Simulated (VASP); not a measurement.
# GaP2 (P-3m1) in VASP: further runs, part 2 of 2

VASP 6.6.1. Earlier steps stand in the parts before.

**4. Single point, PBE**

Contents of INCAR:

```
SYSTEM = GaP2
PREC = Accurate ; ENCUT = 500
EDIFF = 1E-6 ; ISMEAR = 0
SIGMA = 0.2 ; LREAL = .FALSE.
LASPH = .TRUE. ; NELM = 120
ALGO = Normal ; ISIF = 2
LWAVE = .FALSE. ; LCHARG = .TRUE.
GGA = PE ; LELF = .TRUE.
LVHAR = .TRUE. ; NBANDS = 32
GGA_COMPAT = .FALSE.
```

Contents of KPOINTS:

```
Automatic mesh
0
G
  4 4 3
  0 0 0
```

Contents of POSCAR:

```
GaP2
1.0
    4.1161018005      0.0000000026      0.0000000000
   -2.0580509025      3.5646487225      0.0000000000
    0.0000000000      0.0000000000      7.0812032143
Ga P
2 4
Direct
    0.6666666667      0.3333333333      0.8342716776
    0.3333333333      0.6666666667      0.1657283224
    0.3333333333      0.6666666667      0.5819468170
    0.6666666667      0.3333333333      0.4180531830
    0.0000000000      0.0000000000      0.5000000000
    0.0000000000      0.0000000000      0.0000000000
```

Potentials or basis: VASP PAW PBE potentials, release 64 (Ga_d, P).

Command:

```sh
cat potpaw_PBE.64/Ga_d/POTCAR potpaw_PBE.64/P/POTCAR > POTCAR
mpirun -np 1 vasp_std > vasp.out
```

OUTCAR:

```text
SYSTEM = GaP2
   PREC = Accurate
   ENCUT = 500
   EDIFF = 1E-6
   ISMEAR = 0
   LREAL = .FALSE.
   LASPH = .TRUE.
   NELM = 120
   ISIF = 2
   GGA = PE

 ion  position               nearest neighbor table
   1  0.667  0.333  0.834-   6 2.65   6 2.65   6 2.65
   2  0.333  0.667  0.166-   6 2.65   6 2.65   6 2.65
   3  0.333  0.667  0.582-   5 2.45   5 2.45   5 2.45   4 2.64   4 2.64   4 2.64
   4  0.667  0.333  0.418-   5 2.45   5 2.45   5 2.45   3 2.64   3 2.64   3 2.64
   5  0.000  0.000  0.500-   3 2.45   4 2.45   4 2.45   3 2.45   4 2.45   3 2.45
   6  0.000  0.000  0.000-   1 2.65   2 2.65   1 2.65   2 2.65   1 2.65   2 2.65

  LATTYP: Found a hexagonal cell.
 ALAT       =     4.1161018005
 C/A-ratio  =     1.7203663946

  Lattice vectors:

 A1 = (   4.1161018005,   0.0000000026,   0.0000000000)
 A2 = (  -2.0580509025,   3.5646487225,   0.0000000000)
 A3 = (   0.0000000000,   0.0000000000,   7.0812032143)

Analysis of symmetry for initial positions (statically):
=====================================================================
 Subroutine PRICEL returns:
 Original cell was already a primitive cell.

 Routine SETGRP: Setting up the symmetry group for a
 hexagonal supercell.

 Subroutine GETGRP returns: Found 12 space group operations
 (whereof 12 operations were pure point group operations)
 out of a pool of 24 trial point group operations.

The static configuration has the point symmetry D_3d.

Analysis of symmetry for dynamics (positions and initial velocities):
=====================================================================
 Subroutine PRICEL returns:
 Original cell was already a primitive cell.

 Routine SETGRP: Setting up the symmetry group for a
 hexagonal supercell.

 Subroutine GETGRP returns: Found 12 space group operations
 (whereof 12 operations were pure point group operations)
[... 114 lines left out ...]
     AMIX_MAG =   1.60;   BMIX_MAG =  1.00
  volume/ion in A,a.u.               =      17.32       116.86
  Fermi-wavevector in a.u.,A,eV,Ry     =   1.247740  2.357887 21.182304  1.556855
  Thomas-Fermi vector in A             =   2.381859
   LORBIT       =      0    0 simple, 1 ext, 2 COOP (PROOUT), +10 PAW based schemes
   GGA     = PE    functional components
   LHFCALC =     F    Hartree Fock is set to
   AEXX    =    0.0000 exact exchange contribution
   IVDW    =     0    specifies the selected vdW correction
   LEPSILON=     F    determine dielectric tensor
   LRPA    =     F    only Hartree local field effects (RPA)
 non-spin polarized calculation
 Gauss-broadening in eV      SIGMA  =   0.20
  energy-cutoff  :      500.00
  volume of cell :      103.90
 maximum number of plane-waves:      2648
 NGX is ok and might be reduce to    30

 number of electron      46.0000012 magnetization

 Free energy of the ion-electron system (eV)
  ---------------------------------------------------
  ext. energy  EPLUGINS =         0.00000000
  ---------------------------------------------------
  free energy    TOTEN  =       -25.48389636 eV

  energy without entropy =      -25.43071306  energy(sigma->0) =      -25.45730471

 E-fermi :   6.9343     XC(G=0): -10.7876

 val. band max:        6.8104497023   @ k =   0.2500  -0.0000   0.0000
 cond. band min:       7.0448121156   @ k =   0.2500   0.2500   0.3333
 fundamental gap:      0.2343624133
 Fermi energy:         6.9343122026

 k-point     1 :       0.0000    0.0000    0.0000
  band No.  band energies     occupation
      1      -8.5460      2.00000
      2      -7.9774      2.00000
      3      -7.9774      2.00000
      4      -7.9748      2.00000
      5      -7.9715      2.00000
      6      -7.9715      2.00000
[... 304 lines left out ...]
     31      12.6462      0.00000
     32      12.7802      0.00000

------------------------ aborting loop because EDIFF is reached ----------------------------------------

  FORCE on cell =-STRESS in cart. coord.  units (eV):
  Direction    XX          YY          ZZ          XY          YZ          ZX
  --------------------------------------------------------------------------------------
  -------------------------------------------------------------------------------------
  Total       -0.4419237     -0.4419237      0.0878543     -0.0000000      0.0000000     -0.0000000
  in kB       -6.8147200     -6.8147200      1.3547639     -0.0000000      0.0000000     -0.0000000
  external PRESSURE =      -4.0915587 kB  Pullay stress =       0.0000000 kB

 VOLUME and BASIS-vectors are now :
 -----------------------------------------------------------------------------
  energy-cutoff  :      500.00
  volume of cell :      103.90
      direct lattice vectors                 reciprocal lattice vectors
     4.116101801  0.000000003  0.000000000     0.242948316  0.140266276  0.000000000
    -2.058050902  3.564648722  0.000000000    -0.000000000  0.280532551  0.000000000
     0.000000000  0.000000000  7.081203214     0.000000000  0.000000000  0.141218938

 POSITION                                       TOTAL-FORCE (eV/Angst)
 -----------------------------------------------------------------------------------
      2.05805      1.18822      5.90765         0.000000      0.000000     -0.026700
     -0.00000      2.37643      1.17356         0.000000     -0.000000      0.026700
     -0.00000      2.37643      4.12088         0.000000      0.000000      0.016689
      2.05805      1.18822      2.96032        -0.000000     -0.000000     -0.016689
      0.00000      0.00000      3.54060        -0.000000      0.000000      0.000000
      0.00000      0.00000      0.00000        -0.000000      0.000000      0.000000
 -----------------------------------------------------------------------------------
    total drift:                                0.000000     -0.000000      0.000000

  FREE ENERGIE OF THE ION-ELECTRON SYSTEM (eV)
  ---------------------------------------------------
  free  energy   TOTEN  =       -25.4838963606 eV

  energy  without entropy=      -25.4307130630  energy(sigma->0) =      -25.45730471
```

Run time: 33 s. Hardware: 1 thread of Intel Xeon 8481C, shared host; peak memory 0.21 GiB.

Results:

```
Free energy            : -25.4839 eV
Pressure               : -0.4 GPa
Largest force          : 0.027 eV/Å
Band gap on the k mesh : zero (bands 23 and 24 overlap by 0.56 eV)
```

Forces in eV/Å, atoms in the order of the input:
```
Ga   0.000  0.000 -0.027
Ga   0.000  0.000  0.027
P    0.000  0.000  0.017
P    0.000  0.000 -0.017
P    0.000  0.000  0.000
P    0.000  0.000  0.000
```

Levels at points of the mesh, in eV from the Fermi level:
| k point | band 21 | band 22 | band 23 | band 24 | band 25 | band 26 |
| --- | --- | --- | --- | --- | --- | --- |
| (0.00, 0.00, 0.00) | -1.58 | -1.45 | -1.45 | -0.14 | 0.91 | 1.97 |
| (0.50, 0.00, 0.00) | -1.49 | -0.50 | -0.33 | 0.86 | 2.01 | 3.01 |

Caveat: the k points lie up to 0.44 Å⁻¹ apart, too coarse for converged energies and pressures of a metal; semilocal functionals underestimate gaps, and a narrow one can read as zero.

**5. The runs side by side**

```csv
cell,k mesh,smearing,gap on the mesh (eV),pressure (GPa),largest force (eV/Å)
"a = 3.462, b = 3.462, c = 4.819 Å, angles 90.0, 90.0, 120.0°, 3 atoms, atomic positions A",6 × 6 × 4,gaussian 0.2 eV,none,0.0,0.02
"a = 3.789, b = 3.789, c = 10.106 Å, angles 90.0, 90.0, 120.0°, 6 atoms, atomic positions B",6 × 6 × 2,gaussian 0.1 eV,none,0.1,0.23
"a = 4.116, b = 4.116, c = 7.081 Å, angles 90.0, 90.0, 120.0°, 6 atoms, atomic positions C",4 × 4 × 3,gaussian 0.2 eV,none,-0.4,0.03
```

Alike in all rows: task single point; level PBE; potentials or basis VASP PAW PBE potentials, release 64 (Ga_d, P); no spin polarisation; cutoff (eV) 500.

Caveats: some runs use coarse meshes; semilocal functionals underestimate gaps, and a narrow one can read as zero (at least some runs); an odd number of electrons without spin polarisation forces a metal (at least some runs); a magnetic or distorted state may lie lower (at least some runs).

Absolute energies hang on the potentials; compare differences alone.

The gap in the log of VASP goes by the Fermi energy; the results here count the filled bands.